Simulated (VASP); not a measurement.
# LiNbO3 (R3c) in VASP: a series of runs

The runs below take LiNbO3 through single point, with PBE.

Program: VASP 6.6.1. These are calculated values, not measurements. Logs are shortened: lines on timing, memory, paths and dates and some standing lists are left out, and cuts for length are marked.

## (1) The cell of the first run

It takes space group R3c (No. 161, trigonal). Conventional cell: a = 4.961 Å, b = 4.961 Å, c = 13.494 Å, α = 90.00°, β = 90.00°, γ = 120.00°. Li (site symmetry 3) has 6 O at 1.92 to 2.14 Å within 2.5 Å. Within 2.5 Å of Nb (site symmetry 3) lie 6 O at 1.87 to 2.08 Å. O (site symmetry 1) has 2 Nb at 1.87 to 2.08 Å and 2 Li at 1.92 to 2.14 Å within 2.5 Å.

## (2) Single point, PBE (9.59 Å³/atom)

INCAR

```
ALGO     = Normal         # electronic algorithm
EDIFF    = 1E-7           # SCF threshold, eV
ENCUT    = 520            # plane-wave cutoff, eV
GGA      = PE             # functional
ISIF     = 2              # what is computed and relaxed
ISMEAR   = 0              # smearing method
LASPH    = T              # aspherical terms in the spheres
LCHARG   = F              # write CHGCAR
LREAL    = F              # projectors in reciprocal space
LWAVE    = F              # write WAVECAR
NBANDS   = 45             # bands
NELM     = 80             # most SCF steps
PREC     = Accurate       # precision mode
SIGMA    = 0.02           # smearing width, eV
```

KPOINTS

```
k-points
0
Gamma
  6 6 6
```

POSCAR

```
LiNbO3
1.0
    2.4806287297      1.4321916649      4.4978588337
   -2.4806287297      1.4321916649      4.4978588337
    0.0000000000     -2.8643833297      4.4978588337
Li Nb O
2 2 6
Direct
    0.2852909616      0.2852909616      0.2852909616
    0.7852909616      0.7852909616      0.7852909616
   -0.0002786647     -0.0002786647     -0.0002786647
    0.4997213353      0.4997213353      0.4997213353
    0.0919300600      0.3831488013      0.7117238420
    0.7117238420      0.0919300600      0.3831488013
    0.3831488013      0.7117238420      0.0919300600
    0.2117238420      0.8831488013      0.5919300600
    0.8831488013      0.5919300600      0.2117238420
    0.5919300600      0.2117238420      0.8831488013
```

Potentials or basis: VASP PAW PBE potentials, release 64 (Li_sv, Nb_sv, O).

Launch:

```
> cat potpaw_PBE.64/Li_sv/POTCAR potpaw_PBE.64/Nb_sv/POTCAR potpaw_PBE.64/O/POTCAR > POTCAR
> mpirun -np 1 vasp_std > vasp.out
```

OUTCAR:

```text
EDIFF = 1E-7
   ENCUT = 520
   GGA = PE
   ISIF = 2
   ISMEAR = 0
   LASPH = T
   LREAL = F
   NELM = 80
   PREC = Accurate

 ion  position               nearest neighbor table
   1  0.285  0.285  0.285-   9 1.92  10 1.92   8 1.92   6 2.14   5 2.14   7 2.14
   2  0.785  0.785  0.785-   5 1.92   6 1.92   7 1.92  10 2.14   9 2.14   8 2.14
   3  1.000  1.000  1.000-   7 1.87   6 1.87   5 1.87  10 2.08   8 2.08   9 2.08
   4  0.500  0.500  0.500-   8 1.87  10 1.87   9 1.87   6 2.08   7 2.08   5 2.08
   5  0.092  0.383  0.712-   3 1.87   2 1.92   4 2.08   1 2.14
   6  0.712  0.092  0.383-   3 1.87   2 1.92   4 2.08   1 2.14
   7  0.383  0.712  0.092-   3 1.87   2 1.92   4 2.08   1 2.14
   8  0.212  0.883  0.592-   4 1.87   1 1.92   3 2.08   2 2.14
   9  0.883  0.592  0.212-   4 1.87   1 1.92   3 2.08   2 2.14
  10  0.592  0.212  0.883-   4 1.87   1 1.92   3 2.08   2 2.14

  LATTYP: Found a trigonal (rhomboedric) cell.
 ALAT       =     5.3324877822
 COS(alpha) =     0.5671934786

  Lattice vectors:

 A1 = (   2.4806287297,   1.4321916649,   4.4978588337)
 A2 = (  -2.4806287297,   1.4321916649,   4.4978588337)
 A3 = (   0.0000000000,  -2.8643833297,   4.4978588337)

Analysis of symmetry for initial positions (statically):
=====================================================================
 Subroutine PRICEL returns:
 Original cell was already a primitive cell.

 Routine SETGRP: Setting up the symmetry group for a
 trigonal (rhombohedral) supercell.

 Subroutine GETGRP returns: Found  6 space group operations
 (whereof  3 operations were pure point group operations)
 out of a pool of 12 trial point group operations.

The static configuration has the point symmetry C_3 .
 The point group associated with its full space group is C_3v.

Analysis of symmetry for dynamics (positions and initial velocities):
=====================================================================
 Subroutine PRICEL returns:
 Original cell was already a primitive cell.

 Routine SETGRP: Setting up the symmetry group for a
 trigonal (rhombohedral) supercell.

 Subroutine GETGRP returns: Found  6 space group operations
 (whereof  3 operations were pure point group operations)
 out of a pool of 12 trial point group operations.

The dynamic configuration has the point symmetry C_3 .
 The point group associated with its full space group is C_3v.

 Subroutine INISYM returns: Found  6 space group operations
[... 120 lines left out ...]
   ISYM   =      2    0-nonsym 1-usesym 2-fastsym
   POTIM  = 0.5000    time-step for ionic-motion
   TEBEG  =    0.0;   TEEND  =   0.0 temperature during run
   PSTRESS=    0.0 pullay stress
   NELECT =      68.0000    total number of electrons
   NUPDOWN=      -1.0000    fix difference up-down
   EMIN   =  10.00;   EMAX   =-10.00  energy-range for DOS
   EFERMI =   0.00;   METHOD = LEGACY
   ISMEAR =     0;   SIGMA  =   0.02  broadening in eV -4-tet -1-fermi 0-gaus
   EFERMI_NEDOS =   21; number of points for ismear=-14 and -15
   IALGO  =     38    algorithm
   IMIX   =      4    mixing-type and parameters
     AMIX     =   0.40;   BMIX     =  1.00
     AMIX_MAG =   1.60;   BMIX_MAG =  1.00
  volume/ion in A,a.u.               =       9.59        64.70
  Fermi-wavevector in a.u.,A,eV,Ry     =   1.459949  2.758904 29.000169  2.131452
  Thomas-Fermi vector in A             =   2.576456
   LORBIT       =      0    0 simple, 1 ext, 2 COOP (PROOUT), +10 PAW based schemes
   GGA     = PE    functional components
   LHFCALC =     F    Hartree Fock is set to
   AEXX    =    0.0000 exact exchange contribution
   IVDW    =     0    specifies the selected vdW correction
   LEPSILON=     F    determine dielectric tensor
   LRPA    =     F    only Hartree local field effects (RPA)
 non-spin polarized calculation
 Gauss-broadening in eV      SIGMA  =   0.02
  energy-cutoff  :      520.00
  volume of cell :       95.88
 maximum number of plane-waves:      2602
   NGX = 19   NGY = 19   NGZ = 19

 number of electron      67.9999991 magnetization

 Free energy of the ion-electron system (eV)
  ---------------------------------------------------
  ext. energy  EPLUGINS =         0.00000000
  ---------------------------------------------------
  free energy    TOTEN  =       -79.38126491 eV

  energy without entropy =      -79.38126491  energy(sigma->0) =      -79.38126491

 E-fermi :   4.6111     XC(G=0): -11.3900

 val. band max:        4.5161664724   @ k =   0.1667   0.1667   0.1667
 cond. band min:       8.1684088641   @ k =  -0.3333   0.3333   0.0000
 fundamental gap:      3.6522423918
 Fermi energy:         4.6111350011

 k-point     1 :       0.0000    0.0000    0.0000
  band No.  band energies     occupation
      1     -49.5428      2.00000
      2     -49.5186      2.00000
      3     -37.4803      2.00000
      4     -37.4748      2.00000
      5     -25.9182      2.00000
      6     -25.9182      2.00000
[... 1141 lines left out ...]
     44      14.4544      0.00000
     45      15.8370      0.00000

 [... further k-points ...]

------------------------ aborting loop because EDIFF is reached ----------------------------------------

  FORCE on cell =-STRESS in cart. coord.  units (eV):
  Direction    XX          YY          ZZ          XY          YZ          ZX
  --------------------------------------------------------------------------------------
  -------------------------------------------------------------------------------------
  Total       10.5985997     10.5985997     10.5790295      0.0000000      0.0000000     -0.0000000
  in kB      177.1083709    177.1083709    176.7813423      0.0000000      0.0000000     -0.0000000
  external PRESSURE =     176.9993613 kB  Pullay stress =       0.0000000 kB

 VOLUME and BASIS-vectors are now :
 -----------------------------------------------------------------------------
  energy-cutoff  :      520.00
  volume of cell :       95.88
      direct lattice vectors                 reciprocal lattice vectors
     2.480628730  1.432191665  4.497858834     0.201561803  0.116371761  0.074109336
    -2.480628730  1.432191665  4.497858834    -0.201561803  0.116371761  0.074109336
     0.000000000 -2.864383330  4.497858834     0.000000000 -0.232743523  0.074109336

 POSITION                                       TOTAL-FORCE (eV/Angst)
 -----------------------------------------------------------------------------------
      0.00000      0.00000      3.84960        -0.000000      0.000000      0.020482
      0.00000      0.00000     10.59638        -0.000000      0.000000      0.020482
      0.00000      0.00000     13.48982        -0.000000     -0.000000     -0.029378
      0.00000      0.00000      6.74303        -0.000000     -0.000000     -0.029378
     -0.72241     -1.35825      5.33807         0.024973      0.001133      0.002965
      1.53748      0.05350      5.33807        -0.013467      0.021061      0.002965
     -0.81507      1.30474      5.33807        -0.011505     -0.022194      0.002965
     -1.66556     -0.12745      7.58700         0.011505     -0.022194      0.002965
      0.72241      1.50614      7.58700        -0.024973      0.001133      0.002965
      0.94315     -1.37869      7.58700         0.013467      0.021061      0.002965
 -----------------------------------------------------------------------------------
    total drift:                                0.000000     -0.000000     -0.000471

  FREE ENERGIE OF THE ION-ELECTRON SYSTEM (eV)
  ---------------------------------------------------
  free  energy   TOTEN  =       -79.3812649115 eV

  energy  without entropy=      -79.3812649115  energy(sigma->0) =      -79.38126491
```

OSZICAR:

```text
N       E                     dE             d eps       ncg     rms          rms(c)
DAV:   1     0.735031168099E+03    0.73503E+03   -0.37281E+04  2880   0.162E+03
DAV:   2    -0.314196913397E+02   -0.76645E+03   -0.74024E+03  3601   0.554E+02
DAV:   3    -0.919837613186E+02   -0.60564E+02   -0.60007E+02  4251   0.144E+02
DAV:   4    -0.976949428730E+02   -0.57112E+01   -0.56974E+01  5024   0.393E+01
DAV:   5    -0.979190990388E+02   -0.22416E+00   -0.22409E+00  4329   0.624E+00    0.282E+01
DAV:   6    -0.792474358403E+02    0.18672E+02   -0.72692E+01  4168   0.546E+01    0.875E+00
DAV:   7    -0.793562678582E+02   -0.10883E+00   -0.70843E+00  4448   0.149E+01    0.565E+00
DAV:   8    -0.793765572402E+02   -0.20289E-01   -0.88447E-01  4560   0.608E+00    0.151E+00
DAV:   9    -0.793761773501E+02    0.37989E-03   -0.92011E-02  4240   0.237E+00    0.950E-01
DAV:  10    -0.793812301540E+02   -0.50528E-02   -0.27229E-02  3704   0.117E+00    0.108E-01
DAV:  11    -0.793811867723E+02    0.43382E-04   -0.18500E-03  4475   0.244E-01    0.498E-02
DAV:  12    -0.793812499962E+02   -0.63224E-04   -0.12661E-04  4360   0.736E-02    0.230E-02
DAV:  13    -0.793812660913E+02   -0.16095E-04   -0.34184E-05  4019   0.424E-02    0.115E-02
DAV:  14    -0.793812651217E+02    0.96964E-06   -0.61216E-06  4064   0.154E-02    0.213E-03
DAV:  15    -0.793812648558E+02    0.26588E-06   -0.75226E-07  3995   0.753E-03    0.177E-03
DAV:  16    -0.793812649115E+02   -0.55700E-07   -0.12959E-07  2464   0.386E-03
   1 F= -.79381265E+02 E0= -.79381265E+02  d E =-.337368E-13
```

stdout:

```text
POSCAR found type information on POSCAR LiNbO
 POSCAR found :  3 types and      10 ions
 scaLAPACK will be used
 LDA part: xc-table for (Slater+PW92), standard interpolation
 POSCAR, INCAR and KPOINTS ok, starting setup
 FFT: planning ... GRIDC
 FFT: planning ... GRID_SOFT
 FFT: planning ... GRID
 WAVECAR not read
 entering main loop
```

Run time: 2.7 min. Hardware: 1 thread of Intel Xeon Platinum 8375C at 2.90GHz (Ice Lake), shared host; peak memory 0.3 GiB.

What came out:

* Free energy: -79.3813 eV
* Largest force: 0.029 eV/Å
* Band gap on the k mesh: 3.65 eV (least direct gap 3.71 eV)

Forces in eV/Å, atoms in the order of the input:
```
Li   0.000  0.000  0.020
Li   0.000  0.000  0.020
Nb   0.000  0.000 -0.029
Nb   0.000  0.000 -0.029
O    0.025  0.001  0.003
O   -0.013  0.021  0.003
O   -0.012 -0.022  0.003
O    0.012 -0.022  0.003
O   -0.025  0.001  0.003
O    0.013  0.021  0.003
```

Caveat: the cutoff is under 1.25 times the usual one of these potentials, so pressure, stress and relaxed cells hold a basis-set (Pulay) error.

(Part 1 of 3 ends here.)
